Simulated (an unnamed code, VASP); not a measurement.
Cs: VASP beside the unnamed code

```
Cs
1.0
     9.00000    0.00000    0.00000
     0.00000    9.50000    0.00000
     0.00000    0.00000   10.00000
Cs
1
Direct
  0.50000 0.50000 0.50000
```

Alike in both runs: task single point; functional PBEsol; dispersion D4; k mesh 1 × 1 × 1; occupations fermi-dirac, width 0.01 eV; collinear spin.

```csv
,VASP,unnamed code
version,VASP 6.6.1,unnamed code
potentials or method,"VASP PAW PBE potentials, release 64 (Cs_sv), cutoff 500 eV","plane waves, PAW"
valence electrons in the cell,9,9
```

|  | VASP | unnamed code | unnamed code less VASP |
| --- | --- | --- | --- |
| gap on the k mesh at the Fermi level (eV) | 0.78 | 0.78 | +0.001 |
| net moment per atom (μB) | 1.00 | 1.00 | 0.000 |
| size of the moment on the site where the two differ most (μB) | 0.01 | 0.77 | +0.756 |

VASP's potentials were made for PBE, not for PBEsol. Site moments also hang on the region over which each program counts them. The unnamed code's warnings: stability check not made.

The k mesh is coarse, so the values compare programs but aren't converged. Spin-orbit coupling is off throughout.
